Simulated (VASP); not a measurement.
# Si2GeN4 (P2_1/m) in VASP: single point with PBE

Aim: the single point of Si2GeN4 with PBE.

All numbers are computed with VASP 6.6.1; they aren't measurements. Logs are shortened: lines on timing, memory, paths and dates and some standing lists are left out, and cuts for length are marked.

**1. The cell of the first run**

The structure is monoclinic, space group P2_1/m (No. 11). The conventional cell has a = 7.727 Å, b = 2.960 Å, c = 7.759 Å, α = 90.00°, β = 119.70°, γ = 90.00°. Si (site symmetry m) has 4 N at 1.73 to 1.75 Å within 2.3 Å. Within 2.3 Å of Si (site symmetry m) lie 4 N at 1.73 to 1.75 Å. Ge (site symmetry m) has 4 N at 1.81 to 1.85 Å within 2.4 Å. N (site symmetry m) has 2 Si at 1.73 Å and 1 Ge at 1.83 Å within 2.3 Å. N (site symmetry m) has 1 Si at 1.73 Å and 2 Ge at 1.81 Å within 2.3 Å. Within 2.3 Å of N (site symmetry m) lie 3 Si at 1.74 to 1.75 Å. Within 2.3 Å of N (site symmetry m) lie 2 Si at 1.75 Å and 1 Ge at 1.85 Å.

**2. Single point, PBE**

Contents of INCAR:

```
  PREC = Accurate
  ENCUT = 520
  EDIFF = 1E-7
  ISMEAR = -1
  SIGMA = 0.02
  LREAL = F
  LASPH = T
  NELM = 80
  ALGO = Normal
  ISIF = 2
  LWAVE = F
  LCHARG = T
  GGA = PE
  LELF = T
  LVHAR = T
  NBANDS = 55
```

Contents of KPOINTS:

```
regular mesh
0
Gamma
  4 8 4
```

Contents of POSCAR:

```
Si2GeN4
1.0
    7.7779721201      0.0000000000     -0.0185310858
    0.0000000000      2.9603267893      0.0000000000
   -3.9050164357      0.0000000000      6.7048984248
Si Ge N
4 2 8
Direct
    0.4068711814      0.2500000000      0.1699755337
    0.1800000003      0.7500000000      0.7725768120
    0.8199999997      0.2500000000      0.2274231880
    0.5931288186      0.7500000000      0.8300244663
    0.2309246615      0.7500000000      0.4043613951
    0.7690753385      0.2500000000      0.5956386049
    0.6626169322      0.2500000000      0.3239828349
    0.3373830678      0.7500000000      0.6760171651
    0.3035484155      0.2500000000      0.3215971652
    0.3324014495      0.7500000000      0.0308027770
    0.9578947178      0.7500000000      0.2953499890
    0.0421052822      0.2500000000      0.7046500110
    0.6964515845      0.7500000000      0.6784028348
    0.6675985505      0.2500000000      0.9691972230
```

Potentials or basis: VASP PAW PBE potentials, release 64 (Si, Ge_d, N).

On the command line:

```bash
$ cat potpaw_PBE.64/Si/POTCAR potpaw_PBE.64/Ge_d/POTCAR potpaw_PBE.64/N/POTCAR > POTCAR
$ mpirun -np 1 vasp_std > vasp.out
```

OUTCAR:

```text
PREC = Accurate
   ENCUT = 520
   EDIFF = 1E-7
   ISMEAR = -1
   LREAL = F
   LASPH = T
   NELM = 80
   ISIF = 2
   GGA = PE

 ion  position               nearest neighbor table
   1  0.407  0.250  0.170-   7 1.73   9 1.73  10 1.75  10 1.75   3 3.01   2 3.05   2 3.05
   2  0.180  0.750  0.773-   8 1.73  10 1.74  12 1.75  12 1.75   4 3.01   1 3.05   1 3.05
   3  0.820  0.250  0.227-   7 1.73  14 1.74  11 1.75  11 1.75   1 3.01   4 3.05   4 3.05
   4  0.593  0.750  0.830-   8 1.73  13 1.73  14 1.75  14 1.75   2 3.01   3 3.05   3 3.05
   5  0.231  0.750  0.404-   9 1.81   9 1.81   8 1.83  11 1.85
   6  0.769  0.250  0.596-  13 1.81  13 1.81   7 1.83  12 1.85
   7  0.663  0.250  0.324-   1 1.73   3 1.73   6 1.83
   8  0.337  0.750  0.676-   4 1.73   2 1.73   5 1.83
   9  0.304  0.250  0.322-   1 1.73   5 1.81   5 1.81
  10  0.332  0.750  0.031-   2 1.74   1 1.75   1 1.75
  11  0.958  0.750  0.295-   3 1.75   3 1.75   5 1.85
  12  0.042  0.250  0.705-   2 1.75   2 1.75   6 1.85
  13  0.696  0.750  0.678-   4 1.73   6 1.81   6 1.81
  14  0.668  0.250  0.969-   3 1.74   4 1.75   4 1.75

  LATTYP: Found a simple monoclinic cell.
 ALAT       =     7.7270494968
 B/A-ratio  =     0.3831121815
 C/A-ratio  =     1.0041577014
 COS(beta)  =    -0.4954914712

  Lattice vectors:

 A1 = (   3.8729556844,   0.0000000000,   6.6863673390)
 A2 = (   0.0000000000,  -2.9603267893,   0.0000000000)
 A3 = (   3.9050164357,   0.0000000000,  -6.7048984248)

Analysis of symmetry for initial positions (statically):
=====================================================================
 Subroutine PRICEL returns:
 Original cell was already a primitive cell.

 Routine SETGRP: Setting up the symmetry group for a
 simple monoclinic supercell.

 Subroutine GETGRP returns: Found  4 space group operations
 (whereof  2 operations were pure point group operations)
 out of a pool of  4 trial point group operations.

The static configuration has the point symmetry S_2 .
 The point group associated with its full space group is C_2h.

Analysis of symmetry for dynamics (positions and initial velocities):
=====================================================================
 Subroutine PRICEL returns:
 Original cell was already a primitive cell.

 Routine SETGRP: Setting up the symmetry group for a
 simple monoclinic supercell.

 Subroutine GETGRP returns: Found  4 space group operations
 (whereof  2 operations were pure point group operations)
 out of a pool of  4 trial point group operations.

The dynamic configuration has the point symmetry S_2 .
 The point group associated with its full space group is C_2h.

 Subroutine INISYM returns: Found  4 space group operations
 (whereof  2 operations are pure point group operations),
 and found     1 'primitive' translations

----------------------------------------------------------------------------------------

                                     Primitive cell

  volume of cell :     154.1683

  direct lattice vectors                    reciprocal lattice vectors
     7.777972120  0.000000000 -0.018531086     0.128746866  0.000000000  0.074983780
     0.000000000  2.960326789  0.000000000     0.000000000  0.337800544  0.000000000
    -3.905016436  0.000000000  6.704898425     0.000355832  0.000000000  0.149351932

  length of vectors
     7.777994195  2.960326789  7.759176261     0.148991015  0.337800544  0.149352355

  position of ions in fractional coordinates (direct lattice)
     0.406871181  0.250000000  0.169975534
     0.180000000  0.750000000  0.772576812
     0.820000000  0.250000000  0.227423188
     0.593128819  0.750000000  0.830024466
     0.230924661  0.750000000  0.404361395
     0.769075339  0.250000000  0.595638605
     0.662616932  0.250000000  0.323982835
     0.337383068  0.750000000  0.676017165
     0.303548416  0.250000000  0.321597165
     0.332401449  0.750000000  0.030802777
     0.957894718  0.750000000  0.295349989
     0.042105282  0.250000000  0.704650011
     0.696451584  0.750000000  0.678402835
     0.667598551  0.250000000  0.969197223

  ion indices of the primitive-cell ions
   primitive index   ion index
                 1           1
                 2           2
                 3           3
                 4           4
                 5           5
                 6           6
                 7           7
                 8           8
                 9           9
                10          10
                11          11
                12          12
                13          13
                14          14

----------------------------------------------------------------------------------------

 KPOINTS: regular mesh

Automatic generation of k-mesh.
 Grid dimensions read from file:
 generate k-points for:    4    8    4

 Generating k-lattice:

  Cartesian coordinates                     Fractional coordinates (reciprocal lattice)
     0.032186716  0.000000000  0.018745945     0.250000000  0.000000000  0.000000000
     0.000000000  0.042225068  0.000000000     0.000000000  0.125000000  0.000000000
     0.000088958  0.000000000  0.037337983    -0.000000000  0.000000000  0.250000000

  Length of vectors
     0.037247754  0.042225068  0.037338089

  Shift w.r.t. Gamma in fractional coordinates (k-lattice)
     0.000000000  0.000000000  0.000000000

 Subroutine IBZKPT returns following result:
 ===========================================

 Found     50 irreducible k-points:

 Following reciprocal coordinates:
            Coordinates               Weight
  0.000000  0.000000  0.000000      1.000000
  0.250000  0.000000  0.000000      2.000000
  0.500000  0.000000  0.000000      1.000000
  0.000000  0.125000  0.000000      2.000000
  0.250000  0.125000  0.000000      4.000000
  0.500000  0.125000  0.000000      2.000000
[... 16 lines left out ...]
 -0.250000  0.125000  0.250000      4.000000
 -0.000000  0.250000  0.250000      4.000000
 [... further k-points ...]
   k-points           NKPTS =     50   k-points in BZ     NKDIM =     50   number of bands    NBANDS=     55
   number of dos      NEDOS =    301   number of ions     NIONS =     14
   total plane-waves  NPLWV =  86400
   dimension x,y,z NGX =    60 NGY =   24 NGZ =   60
   dimension x,y,z NGXF=   120 NGYF=   48 NGZF=  120
   ions per type =               4   2   8
   NGX,Y,Z   is equivalent  to a cutoff of  12.82, 13.48, 12.86 a.u.
   NGXF,Y,Z  is equivalent  to a cutoff of  25.65, 26.96, 25.71 a.u.
 SYSTEM =  unknown system
   PREC   = accura    normal or accurate (medium, high low for compatibility)
   ISTART =      0    job   : 0-new  1-cont  2-samecut
   ICHARG =      2    charge: 1-file 2-atom 10-const
   ISPIN  =      1    spin polarized calculation?
   LNONCOLLINEAR =      F non collinear calculations
   LSORBIT =      F    spin-orbit coupling
   LASPH  =      T    aspherical Exc in radial PAW
   ENCUT  =  520.0 eV  38.22 Ry    6.18 a.u.  14.46  5.50 14.43*2*pi/ulx,y,z
   NELM   =     80;   NELMIN=  2; NELMDL= -5     # of ELM steps
   EDIFF  = 0.1E-06   stopping-criterion for ELM
   LREAL  =      F    real-space projection
   EDIFFG = 0.1E-05   stopping-criterion for IOM
   NSW    =      0    number of steps for IOM
   IBRION =     -1    ionic relax: 0-MD 1-quasi-New 2-CG
   NFREE  =      0    steps in history (QN), initial steepest desc. (CG)
   ISIF   =      2    stress and relaxation
   ISYM   =      2    0-nonsym 1-usesym 2-fastsym
   POTIM  = 0.5000    time-step for ionic-motion
   TEBEG  =    0.0;   TEEND  =   0.0 temperature during run
   PSTRESS=    0.0 pullay stress
   NELECT =      84.0000    total number of electrons
   NUPDOWN=      -1.0000    fix difference up-down
   EMIN   =  10.00;   EMAX   =-10.00  energy-range for DOS
   EFERMI =   0.00;   METHOD = LEGACY
   ISMEAR =    -1;   SIGMA  =   0.02  broadening in eV -4-tet -1-fermi 0-gaus
   EFERMI_NEDOS =   21; number of points for ismear=-14 and -15
   IALGO  =     38    algorithm
   IMIX   =      4    mixing-type and parameters
     AMIX     =   0.40;   BMIX     =  1.00
     AMIX_MAG =   1.60;   BMIX_MAG =  1.00
  volume/ion in A,a.u.               =      11.01        74.31
  Fermi-wavevector in a.u.,A,eV,Ry     =   1.337117  2.526785 24.325623  1.787883
  Thomas-Fermi vector in A             =   2.465691
   LORBIT       =      0    0 simple, 1 ext, 2 COOP (PROOUT), +10 PAW based schemes
   GGA     = PE    functional components
   LHFCALC =     F    Hartree Fock is set to
   AEXX    =    0.0000 exact exchange contribution
   IVDW    =     0    specifies the selected vdW correction
   LEPSILON=     F    determine dielectric tensor
   LRPA    =     F    only Hartree local field effects (RPA)
 non-spin polarized calculation
  energy-cutoff  :      520.00
  volume of cell :      154.17
 maximum number of plane-waves:      4187
 NGX is ok and might be reduce to    60
   NGX = 29   NGY = 11   NGZ = 29

 number of electron      84.0000016 magnetization

 Free energy of the ion-electron system (eV)
  ---------------------------------------------------
  ext. energy  EPLUGINS =         0.00000000
  ---------------------------------------------------
  free energy    TOTEN  =      -107.60229903 eV

  energy without entropy =     -107.60229903  energy(sigma->0) =     -107.60229903

 E-fermi :   6.6306     XC(G=0): -10.8470

 val. band max:        6.1689502516   @ k =   0.0000   0.1250   0.0000
 cond. band min:       9.9419895334   @ k =   0.0000   0.0000   0.0000
 fundamental gap:      3.7730392819
 Fermi energy:         6.6305786422

 k-point     1 :       0.0000    0.0000    0.0000
  band No.  band energies     occupation
      1     -18.3413      2.00000
      2     -18.3387      2.00000
      3     -18.2093      2.00000
      4     -18.2090      2.00000
      5     -18.1978      2.00000
      6     -18.1967      2.00000
[... 46 lines left out ...]
     53      14.5372      0.00000
     54      15.1272      0.00000

 k-point     2 :       0.2500    0.0000    0.0000
  band No.  band energies     occupation
      1     -18.3416      2.00000
      2     -18.3384      2.00000
      3     -18.2107      2.00000
      4     -18.2075      2.00000
      5     -18.1977      2.00000
      6     -18.1967      2.00000
[... 46 lines left out ...]
     53      14.3805      0.00000
     54      14.9443      0.00000

 k-point     3 :       0.5000    0.0000    0.0000
  band No.  band energies     occupation
      1     -18.3418      2.00000
      2     -18.3381      2.00000
      3     -18.2114      2.00000
      4     -18.2069      2.00000
      5     -18.1976      2.00000
      6     -18.1968      2.00000
[... 46 lines left out ...]
     53      14.2883      0.00000
     54      14.6371      0.00000
[... 1084 lines left out ...]
 k-point    23 :      -0.2500    0.1250    0.2500
  band No.  band energies     occupation
      1     -18.3245      2.00000
      2     -18.3207      2.00000
      3     -18.2116      2.00000
      4     -18.2088      2.00000
      5     -18.2030      2.00000
      6     -18.2023      2.00000
[... 46 lines left out ...]
     53      13.9429      0.00000
     54      14.5568      0.00000

 k-point    24 :      -0.0000    0.2500    0.2500
  band No.  band energies     occupation
      1     -18.2989      2.00000
      2     -18.2949      2.00000
      3     -18.2178      2.00000
      4     -18.2152      2.00000
      5     -18.1968      2.00000
      6     -18.1962      2.00000
[... 46 lines left out ...]
     53      13.9960      0.00000
     54      14.4223      0.00000

 [... further k-points ...]

 [bands above 54 left out]

------------------------ aborting loop because EDIFF is reached ----------------------------------------

  FORCE on cell =-STRESS in cart. coord.  units (eV):
  Direction    XX          YY          ZZ          XY          YZ          ZX
  --------------------------------------------------------------------------------------
  -------------------------------------------------------------------------------------
  Total        5.2968936      5.4888980      5.1767886      0.0000000      0.0000000     -0.0114663
  in kB       55.0473778     57.0427629     53.7992000      0.0000000      0.0000000     -0.1191623
  external PRESSURE =      55.2964469 kB  Pullay stress =       0.0000000 kB

 VOLUME and BASIS-vectors are now :
 -----------------------------------------------------------------------------
  energy-cutoff  :      520.00
  volume of cell :      154.17
      direct lattice vectors                 reciprocal lattice vectors
     7.777972120  0.000000000 -0.018531086     0.128746866  0.000000000  0.074983780
     0.000000000  2.960326789  0.000000000     0.000000000  0.337800544  0.000000000
    -3.905016436  0.000000000  6.704898425     0.000355832  0.000000000  0.149351932

 POSITION                                       TOTAL-FORCE (eV/Angst)
 -----------------------------------------------------------------------------------
      2.50088      0.74008      1.13213         0.018548     -0.000000     -0.049167
     -1.61689      2.22025      5.17671        -0.027053      0.000000     -0.032755
      5.48985      0.74008      1.50965         0.027053     -0.000000      0.032755
      1.37208      2.22025      5.55424        -0.018548     -0.000000      0.049167
      0.21709      2.22025      2.70692         0.024098      0.000000     -0.001957
      3.65587      0.74008      3.97944        -0.024098     -0.000000      0.001957
      3.88866      0.74008      2.15999         0.017722     -0.000000     -0.059466
     -0.01570      2.22025      4.52637        -0.017722     -0.000000      0.059466
      1.10515      0.74008      2.15065         0.107186     -0.000000     -0.083414
      2.46512      2.22025      0.20037        -0.013205     -0.000000     -0.017632
      6.29713      2.22025      1.96254        -0.040151     -0.000000     -0.006802
     -2.42418      0.74008      4.72383         0.040151      0.000000      0.006802
      2.76781      2.22025      4.53572        -0.107186     -0.000000      0.083414
      1.40783      0.74008      6.48600         0.013205     -0.000000      0.017632
 -----------------------------------------------------------------------------------
    total drift:                               -0.000000      0.000000      0.000000

  FREE ENERGIE OF THE ION-ELECTRON SYSTEM (eV)
  ---------------------------------------------------
  free  energy   TOTEN  =      -107.6022990301 eV

  energy  without entropy=     -107.6022990301  energy(sigma->0) =     -107.60229903
```

Wall time 13 min (1 thread of Oxide Virtual Turin-like, shared host); peak memory 0.44 GiB.

What came out:

```
Free energy            : -107.6023 eV
Pressure               : 5.5 GPa
Largest force          : 0.136 eV/Å
Band gap on the k mesh : 3.77 eV (least direct gap 3.89 eV)
```

Forces on the atoms (eV/Å):
```
Si   0.019  0.000 -0.049
Si  -0.027  0.000 -0.033
Si   0.027  0.000  0.033
Si  -0.019  0.000  0.049
Ge   0.024  0.000 -0.002
Ge  -0.024  0.000  0.002
N    0.018  0.000 -0.059
N   -0.018  0.000  0.059
N    0.107  0.000 -0.083
N   -0.013  0.000 -0.018
N   -0.040  0.000 -0.007
N    0.040  0.000  0.007
N   -0.107  0.000  0.083
N    0.013  0.000  0.018
```

Caveat: the cell stands under pressure. A k mesh can miss the band edges.
